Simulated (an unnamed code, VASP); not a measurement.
One calculation of La3Tl, two programs

The input INCAR:

```
PREC = Accurate ; ENCUT = 520
EDIFF = 1E-8 ; ISMEAR = -1
SIGMA = 0.08 ; LREAL = F
LASPH = T ; NELM = 80
ALGO = Normal ; ISIF = 2
LWAVE = F ; LCHARG = F
LEFG = T ; NBANDS = 31
```

File KPOINTS:

```
Automatic mesh
0
Gamma
  8 8 8
```

POSCAR

```
La3Tl
1.0
    5.0600000000      0.0506000000      0.0506000000
    0.0506000000      5.0600000000      0.0506000000
    0.0506000000      0.0506000000      5.0600000000
La Tl
3 1
Direct
    0.0000000000      0.5000000000      0.5000000000
    0.5000000000      0.0000000000      0.5000000000
    0.5000000000      0.5000000000      0.0000000000
    0.0000000000      0.0000000000      0.0000000000
```

Input for the unnamed code:

```yaml
crystal:
  lattice:
    - [5.06, 0.0506, 0.0506]
    - [0.0506, 5.06, 0.0506]
    - [0.0506, 0.0506, 5.06]
  atoms:
    - { symbol: La, position: [0.0, 0.5, 0.5] }
    - { symbol: La, position: [0.5, 0.0, 0.5] }
    - { symbol: La, position: [0.5, 0.5, 0.0] }
    - { symbol: Tl, position: [0.0, 0.0, 0.0] }
kpoints:
  mp_grid: { grid: [8, 8, 8] }
scf:
  occupations: { method: fermi_dirac, width: 0.08 }
hamiltonian:
  xc: lda
  pseudopotentials: { kind: paw }
output:
  forces: true
  stress: true
  eigenvalues: true
  efg: { contact_densities: true }
```

Change from the starting cell: equal xy, yz and zx shear strains of +2 %, PAW files.

Alike in both runs: task electric field gradients; functional LDA; k mesh 8 × 8 × 8; occupations fermi-dirac, width 0.08 eV; no spin polarisation.

|  | VASP | unnamed code |
| --- | --- | --- |
| version | VASP 6.6.1 | unnamed code |
| potentials or method | VASP PAW LDA potentials, release 64 (La, Tl_d) | PAW with the unnamed code's default frozen-core files, scalar-relativistic |
| plane-wave cutoff (eV) | 520 | 420 |
| valence electrons in the cell | 46 | 46 |

```csv
,VASP,unnamed code,unnamed code less VASP
pressure (GPa),-3.6,-3.6,+0.02
"traceless stress, the component that is largest in VASP (GPa)",-0.39,-0.39,+0.002
size of Vzz on the site where it differs most (V/Å²),128.4,119.7,-8.70
```

LDA's correlation is that of Perdew and Zunger in VASP and of Perdew and Wang (1992) in the unnamed code.

Spin-orbit coupling is off throughout.

Time and hardware:

|  | unnamed code | VASP |
| --- | --- | --- |
| wall time | 18 s | not given |
| run on | 1 thread | 1 core |
| processor | Arm Neoverse V2 | Intel Xeon Platinum 8375C (Ice Lake) |
| launch command | `dft run input.yaml --threads 1 --pin off --max-ram 4096MiB --backend cpu --events-out ev --progress --plain --runs-dir out` | `mpirun -np 1 vasp_std > vasp.out` |

Each time is that of a single run on a host shared with other jobs, which can slow it. A run may also have computed things that aren't shown. The unnamed code was a development build.
